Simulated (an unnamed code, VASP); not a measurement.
KBr in VASP and in the unnamed code

Contents of INCAR:

```
  ALGO = Normal
  EDIFF = 1E-7
  EDIFFG = -0.04
  ENCUT = 600
  GGA = PE
  IBRION = 2
  ISIF = 3
  ISMEAR = 0
  LASPH = T
  LCHARG = F
  LREAL = F
  LWAVE = F
  NELM = 100
  NSW = 90
  PREC = Accurate
  SIGMA = 0.1
```

Contents of KPOINTS:

```
k-points
0
Gamma
  6 6 4
```

File POSCAR:

```
KBr
1.0
    4.0853642600      0.0000000000      0.0000000000
   -2.0426821300      3.5380292300      0.0000000000
    0.0000000000      0.0000000000      5.9307425600
K Br
1 1
Direct
    0.0000000000      0.0000000000      0.5000000000
    0.0000000000      0.0000000000      0.0000000000
```

Input for the unnamed code:

```yaml
crystal:
  lattice:
    - [4.08536426, 0.0, 0.0]
    - [-2.04268213, 3.53802923, 0.0]
    - [0.0, 0.0, 5.93074256]
  atoms:
    - { symbol: K, position: [0.0, 0.0, 0.5] }
    - { symbol: Br, position: [0.0, 0.0, 0.0] }
basis:
  ecutwfc: 420
kpoints:
  mp_grid: { grid: [6, 6, 4] }
hamiltonian:
  xc: pbe
scf:
  occupations: { method: gaussian, width: 0.1 }
  lower_state_search: "off"
output:
  forces: true
  stress: true
  eigenvalues: true
relax:
  adjacent_minimum: "off"
  f_tol: 0.04
  max_steps: 70
  cell: { stress_tol: 0.4 }
```

Alike in both runs: task relaxation of cell and atoms; functional PBE; k mesh 6 × 6 × 4; occupations gaussian, width 0.1 eV; no spin polarisation.

|  | VASP | unnamed code |
| --- | --- | --- |
| version | VASP 6.6.1 | unnamed code |
| potentials or method | VASP PAW PBE potentials, release 64 (K_sv, Br), cutoff 600 eV | scalar-relativistic, plane waves, PAW |
| valence electrons in the cell | 16 | 16 |

The unnamed code gave:

```
gap on the k mesh at the Fermi level, each at its own relaxed structure (eV)  : 3.26
relaxed volume (Å³/atom)                                                      : 95.80
relaxed length of the cell vector where the two differ most in proportion (Å) : 6.077
```

Problem. Estimate VASP's values.

Solution. gap on the k mesh at the Fermi level, each at its own relaxed structure (eV): 3.49; relaxed volume (Å³/atom): 116.49; relaxed length of the cell vector where the two differ most in proportion (Å): 6.684.

One of these differences is far larger than is usual between the two programs; its cause wasn't traced.

Noted on VASP's run: the volume moved by over 15 %.

Cost of the runs:

|  | VASP | unnamed code |
| --- | --- | --- |
| wall time | not given | 27 s |
| run on | 1 core | 1 thread |
| processor | Intel Xeon Platinum 8488C (Sapphire Rapids) | Arm Neoverse V1 |
| launch command | `mpirun -np 1 vasp_std > vasp.out` | `dft run input.yaml --threads 1 --pin off --max-ram 2560MiB --backend cpu --events-out ev --progress --plain --runs-dir out` |

Each time is that of a single run on a shared host, so it is rough. The unnamed code's time covers its whole relaxation, of 13 steps. The unnamed code was a development build. These times show the scale of the cost.
